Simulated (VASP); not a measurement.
Set up this calculation in VASP 6.6.1, as the native input.

| Item | Value |
| --- | --- |
| Task | single point |
| Functional | PBE |
| Potentials or basis | VASP PAW PBE potentials, release 64 (Mg, Si, N) |
| Cutoff | 600 eV |
| k mesh | 6 × 6 × 2 |
| Occupations | gaussian, width 0.1 eV |
| Spin | no spin polarisation |
| Dipole correction | no |
| Further INCAR settings | ALGO = Normal; EDIFF = 1e-06; NBANDS = 23 |

The structure of MgSi4N2 lies in POSCAR:

```
MgSi4N2
1.0
    2.8234987792      0.0000000000      0.0000000000
   -1.4117493896      2.4452216703      0.0000000000
    0.0000000000      0.0000000000     12.6697720739
Mg Si N
1 4 2
Direct
    0.0000000000      0.0000000000      0.0000000000
    0.6666666667      0.3333333333      0.8059588922
    0.3333333333      0.6666666667      0.1940411078
    0.6666666667      0.3333333333      0.4171861723
    0.3333333333      0.6666666667      0.5828138277
    0.6666666667      0.3333333333      0.6544287148
    0.3333333333      0.6666666667      0.3455712852
```

The cell was generated, and may not be a known phase.

These files were run (other wordings do the same):

INCAR

```
SYSTEM = MgSi4N2
PREC = Accurate
ENCUT = 600
EDIFF = 1E-6
ISMEAR = 0
SIGMA = 0.1
LREAL = .False.
LASPH = .True.
NELM = 120
ALGO = Normal
ISIF = 2
LWAVE = .False.
LCHARG = .False.
GGA = PE
NBANDS = 23
GGA_COMPAT = .False.
```

KPOINTS

```
regular mesh
0
Gamma
  6 6 2
  0 0 0
```

Potentials or basis: VASP PAW PBE potentials, release 64 (Mg, Si, N).

Launch:

```bash
$ cat potpaw_PBE.64/Mg/POTCAR potpaw_PBE.64/Si/POTCAR potpaw_PBE.64/N/POTCAR > POTCAR
$ mpirun -np 1 vasp_std > vasp.out
```

Results of the run:

* Pressure: 0.0 GPa
* Largest force: 0.027 eV/Å
* Band gap on the k mesh: zero (bands 14 and 15 overlap by 4.66 eV)

Caveat: the k points lie up to 0.43 Å⁻¹ apart, too coarse for converged energies and pressures of a metal.

Run time: 21 s on 1 thread of Intel Xeon 8481C, on a shared host, peak memory 0.24 GiB.
